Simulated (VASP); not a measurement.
Crystal: In2TeH2.

```xyz
5
Lattice="-2.1628 2.1628 5.5353 2.1628 -2.1628 5.5353 2.1628 2.1628 -5.5353" Properties=species:S:1:pos:R:3 pbc="T T T"
In    0.0000    2.1628    2.7677
In    2.1628    0.0000    2.7677
Te    0.0000    0.0000    0.0000
H     0.0000    0.0000    6.8039
H     0.0000    0.0000    4.2668
```

The cell was generated, and may not be a known phase.

| Item | Value |
| --- | --- |
| Program | VASP 6.6.1 |
| Task | relaxation of cell and atoms |
| Functional | PBE |
| Potentials or basis | VASP PAW PBE potentials, release 64 (In_d, Te, H) |
| Cutoff | 600 eV |
| k mesh | 6 × 6 × 6 |
| Occupations | gaussian, width 0.1 eV |
| Spin | no spin polarisation |

At the start: pressure -2.7 GPa; volume 20.71 Å³/atom.

Task: How do energy, volume and symmetry change on relaxing?

Result: Over 22 steps the energy falls by 296.4 meV/atom and the volume is 19.92 Å³/atom (-3.8 %); space group I4/mmm (No. 139, to 0.1 Å) before and after.

The path:
```tsv
step	energy change (eV)	largest force (eV/Å)	pressure (GPa)	volume (Å³)
1	0.0000	0.6407	-2.73	103.57
2	-0.3103	0.7281	-1.44	98.27
3	-0.7315	0.3091	8.89	82.31
4	-0.7678	0.4947	3.64	87.90
5	-0.7939	0.4199	5.44	85.64
6	-0.9697	0.4390	4.71	87.20
7	-1.0254	0.0370	3.63	89.82
8	-1.0676	0.2059	3.86	89.04
9	-1.1489	0.2876	1.01	93.67
10	-1.1604	0.3349	-0.45	96.84
11	-1.1606	0.3307	-0.35	96.54
12	-1.1738	0.3482	-0.35	96.55
13	-1.2158	0.3869	-0.33	96.57
14	-1.3027	0.4281	-0.09	96.53
15	-1.4253	0.3016	0.93	96.17
16	-1.1300	0.2756	5.04	94.38
17	-1.4469	0.1732	1.44	96.01
18	-1.4631	0.1320	0.91	97.38
19	-1.4759	0.0584	0.05	99.86
20	-1.4762	0.0482	-0.07	100.22
21	-1.4791	0.0323	-0.03	100.03
22	-1.4820	0.0047	0.09	99.60
```

Final structure:
```
CELL_PARAMETERS angstrom
-2.25562 2.25562 4.89403
2.25562 -2.25562 4.89403
2.25562 2.25562 -4.89403
ATOMIC_POSITIONS crystal
In 0.75000 0.25000 0.50000
In 0.25000 0.75000 0.50000
Te 0.00000 0.00000 0.00000
H 0.69053 0.69053 0.00000
H 0.30947 0.30947 0.00000
```

Cost: the PBE cell relaxation behind this (5 atoms in its input) needed 23 min of wall time on one MPI rank of AMD EPYC 9R45 (Zen 5). Command: `mpirun -np 1 vasp_std > vasp.out`. The host was shared, so the time is rough.
